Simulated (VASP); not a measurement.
Sr2Br: single point with PBE

Crystal: Sr2Br.

```xyz
6
Lattice="4.1359 0.0000 0.0000 0.0000 7.6065 0.0000 0.0000 0.0000 8.0864" Properties=species:S:1:pos:R:3 pbc="T T T"
Sr    0.0000    5.7076    2.3486
Sr    0.0000    1.8989    2.3486
Sr    2.0679    1.9043    5.7378
Sr    2.0679    5.7022    5.7378
Br    0.0000    0.0000    7.7370
Br    2.0679    3.8033    0.3494
```

```yaml
Program: VASP 6.6.1
Task: single point
Functional: PBE
Potentials_or_basis: VASP PAW PBE potentials, release 64 (Sr_sv, Br)
Cutoff: 520 eV
k_mesh: 4 × 4 × 4
Occupations: gaussian, width 0.1 eV
Spin: no spin polarisation
```

```json
{
  "Pressure": "0.1 GPa",
  "Largest force": "0.003 eV/Å",
  "Band gap on the k mesh": "zero (bands 27 and 28 overlap by 0.91 eV)"
}
```

Forces on the atoms (eV/Å):
```
Sr   0.000 -0.003  0.002
Sr   0.000  0.003  0.002
Sr   0.000 -0.003 -0.002
Sr   0.000  0.003 -0.002
Br   0.000  0.000  0.001
Br   0.000  0.000 -0.001
```

Stress tensor (GPa, compression positive):
```
0.00 0.00 0.00
0.00 0.11 0.00
0.00 0.00 0.10
```

Levels at points of the mesh, in eV from the Fermi level:
```
           k point  band 24  band 25  band 26  band 27  band 28  band 29  band 30  band 31  band 32  band 33
(0.00, 0.00, 0.00)    -4.61    -2.83    -0.48    -0.24    -0.20     0.34     0.40     0.67     1.21     1.55
(0.50, 0.00, 0.00)    -5.44    -0.72    -0.72    -0.08    -0.08     0.85     0.85     1.09     1.09     1.69
(0.00, 0.50, 0.00)    -4.72    -1.90    -1.90    -0.08    -0.08     0.86     0.86     1.30     1.30     1.65
(0.50, 0.50, 0.00)    -5.21    -0.27    -0.27    -0.22    -0.22     0.66     0.66     1.36     1.36     1.72
(0.00, 0.00, 0.50)    -4.61    -2.01    -1.37    -0.67    -0.38     0.50     0.57     0.61     1.04     1.12
(0.50, 0.00, 0.50)    -5.45    -0.63    -0.63     0.01     0.01     0.69     0.69     1.05     1.05     1.28
(0.00, 0.50, 0.50)    -4.72    -1.73    -1.73    -0.45    -0.45     0.87     0.87     1.21     1.21     1.95
(0.50, 0.50, 0.50)    -5.22    -0.33    -0.33    -0.21    -0.21     1.10     1.10     1.35     1.35     1.61
```

It took 7.2 min on 1 thread of Intel Xeon 8259CL, on a shared host, peak memory 0.46 GiB.

Caveat: the k points lie up to 0.38 Å⁻¹ apart, too coarse for converged energies and pressures of a metal.
